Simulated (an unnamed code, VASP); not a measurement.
# Sn4AsSe: VASP beside the unnamed code

```xyz
6
Lattice="4.2521 0.0000 0.0000 0.0000 4.2521 0.0000 0.0000 0.0000 9.0039" Properties=species:S:1:pos:R:3 pbc="T T T"
Sn    2.1261    2.1261    3.0794
Sn    0.0000    0.0000    5.9949
Sn    2.1261    2.1261    8.8480
Sn    0.0000    0.0000    0.0872
As    2.1261    2.1261    5.8704
Se    0.0000    0.0000    3.1316
```

Alike in both runs: functional PBE; k mesh 8 × 8 × 4; occupations gaussian, width 0.1 eV; no spin polarisation.

The unnamed code relaxed the structure, and its values are those at the end. VASP's run is a single point on that final structure, the one shown.

|  | VASP | unnamed code |
| --- | --- | --- |
| version | VASP 6.6.1 | unnamed code |
| potentials or method | VASP PAW PBE potentials, release 64 (Sn_d, As, Se) | scalar-relativistic, plane waves, PAW |
| plane-wave cutoff (eV) | 520 | 420 |
| valence electrons in the cell | 67 | 87 |

|  | VASP | unnamed code | unnamed code less VASP |
| --- | --- | --- | --- |
| gap on the k mesh at the Fermi level (eV) | none | none | - |
| pressure (GPa) | 0.0 | 0.0 | +0.01 |

A gap of «none» marks a metal or a gap that the smearing closes. With one functional, cell and mesh, what is left measures potentials, basis and numerics. VASP's potentials hold 67 valence electrons a cell and the unnamed code's 87, so a difference there can come from the potentials and not from the codes.

How long it took:

|  | VASP | unnamed code |
| --- | --- | --- |
| wall time | not given | 62 s |
| run on | 1 core | 3 threads |
| processor | virtual AMD Turin | Arm Neoverse V2 |
| launch command | `mpirun -np 1 vasp_std > vasp.out` | `dft run input.yaml --threads 3 --pin off --max-ram 7680MiB --backend cpu --events-out ev --progress --plain --runs-dir out` |

Each run was timed once on a shared host, so it is rough. The unnamed code's time covers its whole relaxation, of 4 steps. The unnamed code was a development build. These times show the scale of the cost.
